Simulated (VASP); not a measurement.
# WSe2 in VASP: a series of runs

The runs below take WSe2 through single point, with PBE+D3(BJ).

Program: VASP 6.6.1. These are calculated values, not measurements. Logs are shortened: lines on timing, memory, paths and dates and some standing lists are left out, and cuts for length are marked.

## 1. The cell of the first run

The cell holds a slab with vacuum, 6 atoms: a = 3.285 Å, b = 3.285 Å, c = 24.239 Å, α = 90.00°, β = 90.00°, γ = 120.00°.

## 2. Single point, PBE+D3(BJ) (layers slid over each other)

Contents of INCAR:

```
SYSTEM = WSe2
PREC = Accurate
ENCUT = 520
EDIFF = 1E-6
ISMEAR = 0
SIGMA = 0.05
LREAL = .False.
LASPH = .True.
NELM = 100
ALGO = Normal
ISIF = 2
LWAVE = .False.
LCHARG = .False.
LDIPOL = .True.
IDIPOL = 3
DIPOL = 0.5 0.5 0.393
GGA = PE
IVDW = 12
NBANDS = 35
```

Contents of KPOINTS:

```
Automatic mesh
0
Gamma
  9 9 1
  0 0 0
```

Contents of POSCAR:

```
WSe2
1.0
    3.2854929709      0.0000000000      0.0000000000
   -1.6427464855      2.8453203767      0.0000000000
    0.0000000000      0.0000000000     24.2386466774
Se W
4 2
Direct
    0.3333333333      0.6666666667      0.1856539294
    0.3333333333      0.6666666667      0.3246601777
    0.7777777778      0.2222222222      0.4620440855
    0.7777777778      0.2222222222      0.6010503338
    0.6666666667      0.3333333333      0.2551570536
    0.4444444444      0.5555555556      0.5315472097
```

Potentials or basis: VASP PAW PBE potentials, release 64 (Se, W_sv).

Run with:

```
$ cat potpaw_PBE.64/Se/POTCAR potpaw_PBE.64/W_sv/POTCAR > POTCAR
$ mpirun -np 1 vasp_std > vasp.out
```

OUTCAR:

```text
SYSTEM = WSe2
   PREC = Accurate
   ENCUT = 520
   EDIFF = 1E-6
   ISMEAR = 0
   LREAL = .False.
   LASPH = .True.
   NELM = 100
   ISIF = 2
   GGA = PE
   IVDW = 12
 IVDW          = 12

 ion  position               nearest neighbor table
   1  0.333  0.667  0.186-   5 2.54   5 2.54   5 2.54
   2  0.333  0.667  0.325-   5 2.54   5 2.54   5 2.54
   3  0.778  0.222  0.462-   6 2.54   6 2.54   6 2.54
   4  0.778  0.222  0.601-   6 2.54   6 2.54   6 2.54
   5  0.667  0.333  0.255-   2 2.54   2 2.54   2 2.54   1 2.54   1 2.54   1 2.54
   6  0.444  0.556  0.532-   4 2.54   4 2.54   4 2.54   3 2.54   3 2.54   3 2.54

  LATTYP: Found a hexagonal cell.
 ALAT       =     3.2854929709
 C/A-ratio  =     7.3774763459

  Lattice vectors:

 A1 = (   3.2854929709,   0.0000000000,   0.0000000000)
 A2 = (  -1.6427464855,   2.8453203767,   0.0000000000)
 A3 = (   0.0000000000,   0.0000000000,  24.2386466774)

Analysis of symmetry for initial positions (statically):
=====================================================================
 Subroutine PRICEL returns:
 Original cell was already a primitive cell.

 Routine SETGRP: Setting up the symmetry group for a
 hexagonal supercell.

 Subroutine GETGRP returns: Found  4 space group operations
 (whereof  2 operations were pure point group operations)
 out of a pool of 24 trial point group operations.

The static configuration has the point symmetry C_1h.
 The point group associated with its full space group is C_2h.

Analysis of symmetry for dynamics (positions and initial velocities):
=====================================================================
 Subroutine PRICEL returns:
 Original cell was already a primitive cell.

 Routine SETGRP: Setting up the symmetry group for a
 hexagonal supercell.

 Subroutine GETGRP returns: Found  4 space group operations
 (whereof  2 operations were pure point group operations)
 out of a pool of 24 trial point group operations.

The dynamic configuration has the point symmetry C_1h.
 The point group associated with its full space group is C_2h.

 Subroutine INISYM returns: Found  4 space group operations
 (whereof  2 operations are pure point group operations),
 and found     1 'primitive' translations

----------------------------------------------------------------------------------------

                                     Primitive cell

  volume of cell :     226.5897

  direct lattice vectors                    reciprocal lattice vectors
     3.285492971  0.000000000  0.000000000     0.304368327  0.175727136  0.000000000
    -1.642746486  2.845320377  0.000000000     0.000000000  0.351454271  0.000000000
     0.000000000  0.000000000 24.238646677     0.000000000  0.000000000  0.041256429

  length of vectors
     3.285492971  3.285492971 24.238646677     0.351454271  0.351454271  0.041256429

  position of ions in fractional coordinates (direct lattice)
     0.333333333  0.666666667  0.185653929
     0.333333333  0.666666667  0.324660178
     0.777777778  0.222222222  0.462044085
     0.777777778  0.222222222  0.601050334
     0.666666667  0.333333333  0.255157054
     0.444444444  0.555555556  0.531547210

  ion indices of the primitive-cell ions
   primitive index   ion index
                 1           1
                 2           2
                 3           3
                 4           4
                 5           5
                 6           6

----------------------------------------------------------------------------------------

 KPOINTS: Automatic mesh

Automatic generation of k-mesh.
 Grid dimensions read from file:
 generate k-points for:    9    9    1

 Generating k-lattice:

  Cartesian coordinates                     Fractional coordinates (reciprocal lattice)
     0.033818703  0.019525237  0.000000000     0.111111111  0.000000000  0.000000000
     0.000000000  0.039050475  0.000000000     0.000000000  0.111111111  0.000000000
     0.000000000  0.000000000  0.041256429     0.000000000  0.000000000  1.000000000

  Length of vectors
     0.039050475  0.039050475  0.041256429

  Shift w.r.t. Gamma in fractional coordinates (k-lattice)
     0.000000000  0.000000000  0.000000000

 Subroutine IBZKPT returns following result:
 ===========================================

 Found     25 irreducible k-points:

 Following reciprocal coordinates:
            Coordinates               Weight
  0.000000  0.000000  0.000000      1.000000
  0.111111 -0.000000  0.000000      4.000000
 -0.111111  0.111111  0.000000      2.000000
  0.222222  0.000000  0.000000      4.000000
 -0.222222  0.222222  0.000000      2.000000
  0.333333 -0.000000  0.000000      4.000000
[... 16 lines left out ...]
 -0.222222 -0.444444  0.000000      4.000000
  0.444444  0.333333  0.000000      4.000000
   k-points           NKPTS =     25   k-points in BZ     NKDIM =     25   number of bands    NBANDS=     35
   number of dos      NEDOS =    301   number of ions     NIONS =      6
   total plane-waves  NPLWV = 103680
   dimension x,y,z NGX =    24 NGY =   24 NGZ =  180
   dimension x,y,z NGXF=    48 NGYF=   48 NGZF=  360
   ions per type =               4   2
   NGX,Y,Z   is equivalent  to a cutoff of  12.14, 12.14, 12.35 a.u.
   NGXF,Y,Z  is equivalent  to a cutoff of  24.29, 24.29, 24.69 a.u.
 SYSTEM =  WSe2
   PREC   = accura    normal or accurate (medium, high low for compatibility)
   ISTART =      0    job   : 0-new  1-cont  2-samecut
   ICHARG =      2    charge: 1-file 2-atom 10-const
   ISPIN  =      1    spin polarized calculation?
   LNONCOLLINEAR =      F non collinear calculations
   LSORBIT =      F    spin-orbit coupling
   LASPH  =      T    aspherical Exc in radial PAW
   ENCUT  =  520.0 eV  38.22 Ry    6.18 a.u.   6.11  6.11 45.07*2*pi/ulx,y,z
   NELM   =    100;   NELMIN=  2; NELMDL= -5     # of ELM steps
   EDIFF  = 0.1E-05   stopping-criterion for ELM
   LREAL  =      F    real-space projection
   EDIFFG = 0.1E-04   stopping-criterion for IOM
   NSW    =      0    number of steps for IOM
   IBRION =     -1    ionic relax: 0-MD 1-quasi-New 2-CG
   NFREE  =      0    steps in history (QN), initial steepest desc. (CG)
   ISIF   =      2    stress and relaxation
   ISYM   =      2    0-nonsym 1-usesym 2-fastsym
   POTIM  = 0.5000    time-step for ionic-motion
   TEBEG  =    0.0;   TEEND  =   0.0 temperature during run
   PSTRESS=    0.0 pullay stress
   NELECT =      52.0000    total number of electrons
   NUPDOWN=      -1.0000    fix difference up-down
   EMIN   =  10.00;   EMAX   =-10.00  energy-range for DOS
   EFERMI =   0.00;   METHOD = LEGACY
   ISMEAR =     0;   SIGMA  =   0.05  broadening in eV -4-tet -1-fermi 0-gaus
   EFERMI_NEDOS =   21; number of points for ismear=-14 and -15
   IALGO  =     38    algorithm
   IMIX   =      4    mixing-type and parameters
     AMIX     =   0.40;   BMIX     =  1.00
     AMIX_MAG =   1.60;   BMIX_MAG =  1.00
  volume/ion in A,a.u.               =      37.76       254.85
  Fermi-wavevector in a.u.,A,eV,Ry     =   1.002296  1.894064 13.668371  1.004597
  Thomas-Fermi vector in A             =   2.134774
   LORBIT       =      0    0 simple, 1 ext, 2 COOP (PROOUT), +10 PAW based schemes
   GGA     = PE    functional components
   LHFCALC =     F    Hartree Fock is set to
   AEXX    =    0.0000 exact exchange contribution
   IVDW    =    12    specifies the selected vdW correction
   LEPSILON=     F    determine dielectric tensor
   LRPA    =     F    only Hartree local field effects (RPA)
 non-spin polarized calculation
 Gauss-broadening in eV      SIGMA  =   0.05
  energy-cutoff  :      520.00
  volume of cell :      226.59
 maximum number of plane-waves:      6144
   NGX = 13   NGY = 13   NGZ = 91

 dipolmoment           0.000000      0.000000     -0.000002 electrons x Angstroem

 number of electron      51.9999997 magnetization

 dipolmoment           0.000000      0.000000      0.000001 electrons x Angstroem

 Free energy of the ion-electron system (eV)
  ---------------------------------------------------
  ext. energy  EPLUGINS =         0.00000000
  ---------------------------------------------------
  free energy    TOTEN  =       -43.19050798 eV

  energy without entropy =      -43.19050798  energy(sigma->0) =      -43.19050798

 E-fermi :   1.2795     XC(G=0):  -6.2392

 val. band max:        0.8909222690   @ k =   0.3333   0.3333   0.0000
 cond. band min:       2.3869696695   @ k =  -0.3333   0.2222   0.0000
 fundamental gap:      1.4960474005
 Fermi energy:         1.2794544858

 k-point     1 :       0.0000    0.0000    0.0000
  band No.  band energies     occupation
      1     -73.1808      2.00000
      2     -73.1807      2.00000
      3     -37.4267      2.00000
      4     -37.4267      2.00000
      5     -37.2925      2.00000
      6     -37.2924      2.00000
[... 27 lines left out ...]
     34       4.0634      0.00000
     35       5.1984      0.00000

 k-point     2 :       0.1111   -0.0000    0.0000
  band No.  band energies     occupation
      1     -73.1796      2.00000
      2     -73.1795      2.00000
      3     -37.4215      2.00000
      4     -37.4214      2.00000
      5     -37.3202      2.00000
      6     -37.3202      2.00000
[... 27 lines left out ...]
     34       4.1564      0.00000
     35       5.6126      0.00000

 k-point     3 :      -0.1111    0.1111    0.0000
  band No.  band energies     occupation
      1     -73.1796      2.00000
      2     -73.1795      2.00000
      3     -37.4215      2.00000
      4     -37.4214      2.00000
      5     -37.3202      2.00000
      6     -37.3202      2.00000
[... 27 lines left out ...]
     34       4.1915      0.00000
     35       5.6091      0.00000

 k-point     4 :       0.2222    0.0000    0.0000
  band No.  band energies     occupation
      1     -73.1765      2.00000
      2     -73.1764      2.00000
      3     -37.4081      2.00000
      4     -37.4081      2.00000
      5     -37.3899      2.00000
      6     -37.3899      2.00000
[... 27 lines left out ...]
     34       4.7221      0.00000
     35       6.2803      0.00000

 k-point     5 :      -0.2222    0.2222    0.0000
  band No.  band energies     occupation
      1     -73.1765      2.00000
      2     -73.1764      2.00000
      3     -37.4081      2.00000
      4     -37.4081      2.00000
      5     -37.3899      2.00000
      6     -37.3899      2.00000
[... 638 lines left out ...]
 k-point    22 :       0.3333    0.2222    0.0000
  band No.  band energies     occupation
      1     -73.1696      2.00000
      2     -73.1696      2.00000
      3     -37.4909      2.00000
      4     -37.4908      2.00000
      5     -37.4025      2.00000
      6     -37.4025      2.00000
[... 27 lines left out ...]
     34       5.5833      0.00000
     35       6.3735      0.00000

 k-point    23 :      -0.2222   -0.4444    0.0000
  band No.  band energies     occupation
      1     -73.1696      2.00000
      2     -73.1696      2.00000
      3     -37.4909      2.00000
      4     -37.4908      2.00000
      5     -37.4025      2.00000
      6     -37.4025      2.00000
[... 27 lines left out ...]
     34       5.6599      0.00000
     35       6.3385      0.00000

 k-point    24 :       0.4444    0.3333    0.0000
  band No.  band energies     occupation
      1     -73.1696      2.00000
      2     -73.1696      2.00000
      3     -37.4908      2.00000
      4     -37.4908      2.00000
      5     -37.4025      2.00000
      6     -37.4025      2.00000
[... 27 lines left out ...]
     34       5.7091      0.00000
     35       6.1352      0.00000

 [... further k-points ...]

------------------------ aborting loop because EDIFF is reached ----------------------------------------

 vacuum level on the upper side and lower side of the slab       (xc-potential included)        -0.141        -0.143

 Edisp (eV)   -2.35625

 E8    (eV) :    -1.0830

  FORCE on cell =-STRESS in cart. coord.  units (eV):
  Direction    XX          YY          ZZ          XY          YZ          ZX
  --------------------------------------------------------------------------------------
  -------------------------------------------------------------------------------------
  Total      -0.02818     0.02563    -0.17122     0.04660     0.06151    -0.10653
  in kB      -0.19923     0.18125    -1.21066     0.32951     0.43490    -0.75326
  external pressure =       -0.41 kB  Pullay stress =        0.00 kB

 VOLUME and BASIS-vectors are now :
 -----------------------------------------------------------------------------
  energy-cutoff  :      520.00
  volume of cell :      226.59
      direct lattice vectors                 reciprocal lattice vectors
     3.285492971  0.000000000  0.000000000     0.304368327  0.175727136  0.000000000
    -1.642746486  2.845320377  0.000000000     0.000000000  0.351454271  0.000000000
     0.000000000  0.000000000 24.238646677     0.000000000  0.000000000  0.041256429

 POSITION                                       TOTAL-FORCE (eV/Angst)
 -----------------------------------------------------------------------------------
     -0.00000      1.89688      4.50000        -0.002956      0.001707     -0.036975
     -0.00000      1.89688      7.86932         0.014320     -0.008268      0.085710
      2.19033      0.63229     11.19932        -0.014320      0.008268     -0.085710
      2.19033      0.63229     14.56865         0.002956     -0.001707      0.036975
      1.64275      0.94844      6.18466         0.013334     -0.007698      0.030983
      0.54758      1.58073     12.88399        -0.013334      0.007698     -0.030983
 -----------------------------------------------------------------------------------
    total drift:                               -0.000000     -0.000000      0.000151

  FREE ENERGIE OF THE ION-ELECTRON SYSTEM (eV)
  ---------------------------------------------------
  free  energy   TOTEN  =       -45.5467598757 eV

  energy  without entropy=      -45.5467598757  energy(sigma->0) =      -45.54675988

 vacuum level on the upper side and lower side of the slab         5.824         5.823
```

Wall time 2.1 min (1 thread of Intel Xeon 6975P-C (Granite Rapids), shared host); peak memory 0.4 GiB.

What came out:

```yaml
Free_energy: -45.5468 eV
Largest_force: 0.087 eV/Å
Band_gap_on_the_k_mesh: 1.50 eV (least direct gap 1.64 eV)
Dispersion_energy_per_atom: -0.393 eV
```

Forces in eV/Å, atoms in the order of the input:
```
Se  -0.003  0.002 -0.037
Se   0.014 -0.008  0.086
Se  -0.014  0.008 -0.086
Se   0.003 -0.002  0.037
W    0.013 -0.008  0.031
W   -0.013  0.008 -0.031
```

Caveat: the cell differs from its parent crystal (layers slid over each other); spin-orbit coupling is left out, which moves the levels of the heavy elements.

## 3. Single point, PBE+D3(BJ) (layers slid over each other)

Contents of INCAR:

```
SYSTEM = WSe2
ALGO = Normal ; DIPOL = 0.5 0.5 0.407
EDIFF = 1E-6 ; ENCUT = 520
GGA = PE ; IDIPOL = 3
ISIF = 2 ; ISMEAR = 0
IVDW = 12 ; LASPH = .TRUE.
LCHARG = .TRUE. ; LDIPOL = .TRUE.
LELF = .TRUE. ; LREAL = .FALSE.
LVACPOTAV = .TRUE. ; LVHAR = .TRUE.
LWAVE = .FALSE. ; NBANDS = 35
NELM = 100 ; PREC = Accurate
SIGMA = 0.05
```

Contents of KPOINTS:

```
k-points
0
G
  9 9 1
  0 0 0
```

Contents of POSCAR:

```
WSe2
1.0
    3.2854929709      0.0000000000      0.0000000000
   -1.6427464855      2.8453203767      0.0000000000
    0.0000000000      0.0000000000     24.2386466774
Se W
4 2
Direct
    0.3333333333      0.6666666667      0.1856539294
    0.3333333333      0.6666666667      0.3246601777
    0.7777777778      0.2222222222      0.4900984571
    0.7777777778      0.2222222222      0.6291047054
    0.6666666667      0.3333333333      0.2551570536
    0.4444444444      0.5555555556      0.5596015813
```

Potentials or basis: VASP PAW PBE potentials, release 64 (Se, W_sv).

Run with:

```
$ cat potpaw_PBE.64/Se/POTCAR potpaw_PBE.64/W_sv/POTCAR > POTCAR
$ mpirun -np 1 vasp_std > vasp.out
```

Wall time 2.1 min (1 thread of Intel Xeon 6975P-C (Granite Rapids), shared host); peak memory 0.41 GiB.

The run converged. Its results:

```
Free energy                : -45.4638 eV
Largest force              : 0.138 eV/Å
Band gap on the k mesh     : 1.59 eV (least direct gap 1.66 eV)
Dispersion energy per atom : -0.373 eV
```

Forces on the atoms (eV/Å):
```
Se   0.000  0.000 -0.041
Se   0.002 -0.001  0.138
Se  -0.002  0.001 -0.138
Se   0.000  0.000  0.041
W    0.002 -0.001  0.032
W   -0.002  0.001 -0.032
```

Levels at points of the mesh, in eV from the valence-band top:
```
           k point  band 23  band 24  band 25  band 26  band 27  band 28  band 29  band 30
(0.00, 0.00, 0.00)    -1.18    -1.18    -0.56    -0.25     2.97     2.97     2.98     2.99
```

Caveat: the cell differs from its parent crystal (layers slid over each other); spin-orbit coupling is left out, which moves the levels of the heavy elements.
